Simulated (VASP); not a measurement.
# Si62P (a cell with a defect) in VASP: single point with PBEsol

Aim: the single point of Si62P (a cell with a defect) with PBEsol.

All numbers are computed with VASP 6.6.1; they aren't measurements. Logs are shortened: lines on timing, memory, paths and dates and some standing lists are left out, and cuts for length are marked.

### 1 The cell of the first run

The cell holds a defect, 63 atoms: a = 10.866 Å, b = 10.866 Å, c = 10.866 Å, α = 90.00°, β = 90.00°, γ = 90.00°.

### 2 Single point, PBEsol, collinear spin

The input, INCAR:

```
PREC = Accurate ; ENCUT = 400
EDIFF = 1E-6 ; ISMEAR = -1
SIGMA = 0.05 ; LREAL = Auto
LASPH = T ; NELM = 200
ALGO = Normal ; ISIF = 2
LWAVE = F ; LCHARG = F
ISPIN = 2 ; MAGMOM = 0 0 0 0 0 0 0 0 0 0 0 0 0 0 0 0 0 0 0 0 0 0.143 0 0.143 0 0 0 0 0 0 0 0 0 0 0 0 0 0.143 0 0 0.143 0 0 0 0 0 0 0 0 0 0 0 0 0.143 0 0 0 0 0.143 0 0 0 0.143
LORBIT = 11 ; GGA = PS
NBANDS = 168 ; GGA_COMPAT = F
```

The input, KPOINTS:

```
regular mesh
0
Gamma
  1 1 1
```

The input, POSCAR:

```
Si62P
1.0
   10.8655790000      0.0000000000      0.0000000000
    0.0000000000     10.8655790000      0.0000000000
    0.0000000000      0.0000000000     10.8655790000
Si P
62 1
Direct
    0.0002030000      0.0002240000      0.0007220000
    0.0051030000      0.9997300000      0.5006530000
    0.0050530000      0.5001080000      0.0002390000
    0.0003620000      0.5002610000      0.5007830000
    0.5010940000      0.9999510000      0.0004870000
    0.4997500000      0.0006960000      0.5007010000
    0.4997550000      0.5001990000      0.0010790000
    0.1254120000      0.1240160000      0.1245040000
    0.1279310000      0.1275080000      0.6259490000
    0.1278620000      0.6254350000      0.1279670000
    0.1206560000      0.6284150000      0.6288950000
    0.6255610000      0.1246040000      0.1250720000
    0.6221340000      0.1299490000      0.6246670000
    0.6220440000      0.6242180000      0.1303870000
    0.2504060000      0.2494430000      0.9974850000
    0.2487730000      0.2541930000      0.4952170000
    0.2527920000      0.7492870000      0.0000640000
    0.2532480000      0.7426280000      0.5026130000
    0.7462090000      0.2525420000      0.9960570000
    0.7498410000      0.2514590000      0.4994960000
    0.7478990000      0.7508240000      0.0051630000
    0.7507570000      0.7506160000      0.5089130000
    0.3731410000      0.3744850000      0.1240910000
    0.3760840000      0.4019770000      0.5909370000
    0.3771460000      0.8684700000      0.1304750000
    0.3777180000      0.8719470000      0.6242790000
    0.8729950000      0.3753220000      0.1208830000
    0.8725250000      0.3788500000      0.6247700000
    0.8745860000      0.8755970000      0.1268300000
    0.8756520000      0.8807940000      0.6275100000
    0.2503880000      0.9970130000      0.2499190000
    0.2529360000      0.9995720000      0.7497460000
    0.2487030000      0.4946870000      0.2545850000
    0.2531930000      0.5022550000      0.7432350000
    0.7462120000      0.9955890000      0.2530440000
    0.7479660000      0.0046550000      0.7512820000
    0.7498660000      0.4991080000      0.2518840000
    0.7508630000      0.5084420000      0.7512250000
    0.3731140000      0.1236150000      0.3749780000
    0.3772490000      0.1300590000      0.8689530000
    0.3759400000      0.5904590000      0.4022600000
    0.3777390000      0.6238600000      0.8724580000
    0.8730290000      0.1203780000      0.3758280000
    0.8746440000      0.1263660000      0.8760400000
    0.8726070000      0.6243100000      0.3793310000
    0.8756920000      0.6271090000      0.8813070000
    0.9925450000      0.2455790000      0.2460730000
    0.9981210000      0.2516380000      0.7491920000
    0.9981020000      0.7487200000      0.2521010000
    0.9964660000      0.7539140000      0.7543460000
    0.4967120000      0.2482020000      0.2486790000
    0.4940640000      0.2669230000      0.7330760000
    0.4940590000      0.7327490000      0.2674140000
    0.5070880000      0.7485320000      0.7489350000
    0.1162820000      0.3702730000      0.3707860000
    0.1281860000      0.3745740000      0.8704780000
    0.1281820000      0.8699800000      0.3750380000
    0.1264960000      0.8758370000      0.8762740000
    0.6254430000      0.3693010000      0.3696580000
    0.6211080000      0.3793120000      0.8686440000
    0.6211040000      0.8682050000      0.3798680000
    0.6266530000      0.8755880000      0.8760240000
    0.6279800000      0.6256540000      0.6262660000
```

Potentials or basis: VASP PAW PBE potentials, release 64 (Si, P).

The run is started by

```sh
cat potpaw_PBE.64/Si/POTCAR potpaw_PBE.64/P/POTCAR > POTCAR
mpirun -np 1 vasp_gam > vasp.out
```

OUTCAR:

```text
PREC = Accurate
   ENCUT = 400
   EDIFF = 1E-6
   ISMEAR = -1
   LREAL = Auto
   LASPH = T
   NELM = 200
   ISIF = 2
   ISPIN = 2
   LORBIT = 11
   GGA = PS

 ion  position               nearest neighbor table
   1  0.000  0.000  0.001-   8 2.34  58 2.35  29 2.36  44 2.36
   2  0.005  1.000  0.501-  30 2.36   9 2.36  43 2.37  57 2.37
   3  0.005  0.500  0.000-  46 2.36  10 2.36  27 2.37  56 2.37
   4  0.000  0.500  0.501-  28 2.34  45 2.34  55 2.36  11 2.36
   5  0.501  1.000  0.000-  12 2.34  62 2.35  25 2.42  40 2.42
   6  0.500  0.001  0.501-  26 2.35  61 2.35  39 2.35  13 2.36
[... 50 lines left out ...]
  57  0.128  0.870  0.375-  31 2.35  49 2.35   2 2.37  18 2.38
  58  0.126  0.876  0.876-  50 2.35   1 2.35  17 2.36  32 2.36
  59  0.625  0.369  0.370-  51 2.33  37 2.34  20 2.34
  60  0.621  0.379  0.869-   7 2.35  52 2.36  38 2.36  19 2.38
  61  0.621  0.868  0.380-   6 2.35  53 2.36  22 2.36  35 2.38
  62  0.627  0.876  0.876-  54 2.35   5 2.35  36 2.35  21 2.35
  63  0.628  0.626  0.626-  38 2.29  22 2.29  54 2.30

  LATTYP: Found a simple cubic cell.
 ALAT       =    10.8655790000

  Lattice vectors:

 A1 = (  10.8655790000,   0.0000000000,   0.0000000000)
 A2 = (   0.0000000000,  10.8655790000,   0.0000000000)
 A3 = (   0.0000000000,   0.0000000000,  10.8655790000)

Analysis of symmetry for initial positions (statically):
=====================================================================
 Subroutine PRICEL returns:
 Original cell was already a primitive cell.

 Routine SETGRP: Setting up the symmetry group for a
 simple cubic supercell.

 Subroutine GETGRP returns: Found  1 space group operations
 (whereof  1 operations were pure point group operations)
 out of a pool of 48 trial point group operations.

The static configuration has the point symmetry C_1 .

Analysis of symmetry for dynamics (positions and initial velocities):
=====================================================================
 Subroutine PRICEL returns:
 Original cell was already a primitive cell.

 Routine SETGRP: Setting up the symmetry group for a
 simple cubic supercell.

 Subroutine GETGRP returns: Found  1 space group operations
 (whereof  1 operations were pure point group operations)
 out of a pool of 48 trial point group operations.

The dynamic configuration has the point symmetry C_1 .

Analysis of structural, dynamic, and magnetic symmetry:
=====================================================================
 Subroutine PRICEL returns:
[... 249 lines left out ...]
  ext. energy  EPLUGINS =         0.00000000
  ---------------------------------------------------
  free energy    TOTEN  =      -353.02184212 eV

  energy without entropy =     -352.91917794  energy(sigma->0) =     -352.97051003

 E-fermi :   6.0396     XC(G=0):  -9.4815

 val. band max:        5.7447080282   @ k =   0.0000   0.0000   0.0000
 cond. band min:       6.0420908070   @ k =   0.0000   0.0000   0.0000
 fundamental gap:      0.2973827788
 Fermi energy:         6.0395555779

 spin component 1

 k-point     1 :       0.0000    0.0000    0.0000
  band No.  band energies     occupation
      1      -6.3985      1.00000
      2      -5.8178      1.00000
      3      -5.2116      1.00000
      4      -5.2099      1.00000
      5      -5.1958      1.00000
      6      -5.1606      1.00000
[... 130 lines left out ...]
    137       6.7279      0.00000
    138       6.7604      0.00000
 Fermi energy:         6.0395555779

 spin component 2

 k-point     1 :       0.0000    0.0000    0.0000
  band No.  band energies     occupation
      1      -6.3973      1.00000
      2      -5.8167      1.00000
      3      -5.2096      1.00000
      4      -5.2087      1.00000
      5      -5.1946      1.00000
      6      -5.1599      1.00000
[... 130 lines left out ...]
    137       6.7291      0.00000
    138       6.7627      0.00000
 [bands above 138 left out]

------------------------ aborting loop because EDIFF is reached ----------------------------------------

  FORCE on cell =-STRESS in cart. coord.  units (eV):
  Direction    XX          YY          ZZ          XY          YZ          ZX
  --------------------------------------------------------------------------------------
  -------------------------------------------------------------------------------------
  Total        0.4419854     -5.8740203     -5.8604396      4.0415045      9.1050003      4.0587563
  in kB        0.5520264     -7.3364743     -7.3195125      5.0477173     11.3718710      5.0692643
  external PRESSURE =      -4.7013202 kB  Pullay stress =       0.0000000 kB

 VOLUME and BASIS-vectors are now :
 -----------------------------------------------------------------------------
  energy-cutoff  :      400.00
  volume of cell :     1282.80
      direct lattice vectors                 reciprocal lattice vectors
    10.865579000  0.000000000  0.000000000     0.092033752  0.000000000  0.000000000
     0.000000000 10.865579000  0.000000000     0.000000000  0.092033752  0.000000000
     0.000000000  0.000000000 10.865579000     0.000000000  0.000000000  0.092033752

 POSITION                                       TOTAL-FORCE (eV/Angst)
 -----------------------------------------------------------------------------------
      0.00221      0.00243      0.00784        -0.020841      0.007664      0.005600
      0.05545     10.86265      5.43988        -0.016418      0.018228      0.045168
      0.05490      5.43396      0.00260        -0.015928      0.050019      0.014775
      0.00393      5.43563      5.44130        -0.000581      0.005194      0.004031
      5.44468     10.86505      0.00529        -0.036656      0.027069      0.019918
      5.43007      0.00756      5.44041        -0.011464      0.013966      0.005287
[... 55 lines left out ...]
      6.80895      9.51377      9.51851         0.021389     -0.017784     -0.016783
      6.82337      6.79809      6.80474         0.016123     -0.025503     -0.030524
 -----------------------------------------------------------------------------------
    total drift:                                0.006829     -0.003330     -0.004222

  FREE ENERGIE OF THE ION-ELECTRON SYSTEM (eV)
  ---------------------------------------------------
  free  energy   TOTEN  =      -353.0218421238 eV

  energy  without entropy=     -352.9191779357  energy(sigma->0) =     -352.97051003

 total charge

# of ion       s       p       d       tot
------------------------------------------
    1        0.739   0.953   0.000   1.692
    2        0.745   0.938   0.000   1.683
    3        0.745   0.938   0.000   1.684
    4        0.740   0.956   0.000   1.696
    5        0.749   0.919   0.000   1.668
    6        0.739   0.956   0.000   1.695
[... 55 lines left out ...]
   62        0.743   0.954   0.000   1.697
   63        1.040   1.466   0.000   2.507
--------------------------------------------------
tot         47.117  59.648   0.000 106.765

 magnetization (x)

# of ion       s       p       d       tot
------------------------------------------
    1        0.000  -0.000   0.000   0.000
    2        0.000   0.001   0.000   0.001
    3        0.000   0.001   0.000   0.001
    4        0.000  -0.000   0.000  -0.000
    5        0.000   0.000   0.000   0.001
    6        0.000  -0.000   0.000  -0.000
[... 55 lines left out ...]
   62        0.000   0.001   0.000   0.001
   63        0.000   0.001   0.000   0.001
--------------------------------------------------
tot          0.006   0.028   0.000   0.034
```

It took 6.4 min on 1 thread of Intel Xeon Platinum 8488C (Sapphire Rapids), shared host; peak memory 1.1 GiB.

What came out:

```
Free energy                                           : -353.0218 eV
Pressure                                              : -0.5 GPa
Largest force                                         : 0.075 eV/Å
Net moment                                            : 0.10 μB per cell
Valence electrons inside the program's atomic spheres : Si 1.69, 1.68, 1.70, 1.67, 1.66, 1.59, 1.64, 1.65 (each value once); P 2.51
```

Forces on the atoms (eV/Å):
```
Si  -0.021  0.008  0.006
Si  -0.016  0.018  0.045
Si  -0.016  0.050  0.015
Si  -0.001  0.005  0.004
Si  -0.037  0.027  0.020
Si  -0.011  0.014  0.005
Si  -0.013  0.004  0.022
Si   0.017 -0.015 -0.016
Si   0.016 -0.016 -0.007
Si   0.015 -0.007 -0.015
Si   0.007 -0.031 -0.034
Si   0.055 -0.027 -0.022
Si   0.008 -0.035 -0.016
Si   0.011 -0.015 -0.031
Si  -0.004  0.009  0.008
Si   0.010  0.027  0.000
Si  -0.008 -0.005 -0.004
Si  -0.017  0.035  0.036
Si  -0.028  0.015  0.003
Si  -0.032  0.048  0.045
Si  -0.003  0.025  0.005
Si  -0.015  0.010  0.003
Si  -0.004 -0.008 -0.022
Si   0.013 -0.025 -0.028
Si   0.016 -0.013 -0.017
Si   0.023 -0.004 -0.016
Si   0.001 -0.049 -0.024
Si   0.019  0.002  0.002
Si   0.019 -0.009 -0.010
Si   0.007 -0.014 -0.030
Si  -0.004  0.007  0.012
Si  -0.016  0.001  0.001
Si   0.008 -0.002  0.026
Si  -0.006  0.029  0.023
Si  -0.028  0.005  0.017
Si  -0.006  0.012  0.025
Si  -0.032  0.048  0.047
Si  -0.022 -0.001  0.007
Si  -0.002 -0.017 -0.010
Si   0.012 -0.023 -0.015
Si   0.028 -0.026 -0.022
Si   0.019 -0.008 -0.004
Si   0.002 -0.024 -0.048
Si   0.016 -0.013 -0.005
Si   0.012 -0.001  0.004
Si   0.009 -0.031 -0.010
Si  -0.013  0.018  0.018
Si  -0.006  0.010 -0.005
Si  -0.007 -0.001  0.007
Si   0.002  0.026  0.028
Si  -0.042  0.036  0.036
Si  -0.006  0.004  0.014
Si  -0.010  0.003 -0.003
Si  -0.031  0.005  0.014
Si   0.001 -0.002 -0.003
Si   0.013 -0.033 -0.010
Si   0.014 -0.010 -0.033
Si   0.020 -0.001 -0.004
Si  -0.003 -0.017 -0.010
Si   0.014  0.021  0.004
Si   0.012  0.006  0.018
Si   0.021 -0.018 -0.017
P    0.016 -0.026 -0.031
```

Levels at points of the mesh, in eV from the Fermi level:
Spin up:
| k point | band 122 | band 123 | band 124 | band 125 | band 126 | band 127 | band 128 | band 129 | band 130 | band 131 |
| --- | --- | --- | --- | --- | --- | --- | --- | --- | --- | --- |
| (0.00, 0.00, 0.00) | -1.48 | -1.17 | -0.71 | -0.64 | -0.30 | 0.00 | 0.17 | 0.22 | 0.24 | 0.25 |
Spin down:
```tsv
k point	band 124	band 125	band 126	band 127	band 128	band 129
(0.00, 0.00, 0.00)	-0.69	-0.64	-0.29	0.02	0.17	0.22
```

Caveat: the k points lie up to 0.58 Å⁻¹ apart; the PAW data sets were made with another functional, which shifts forces and pressure a little.
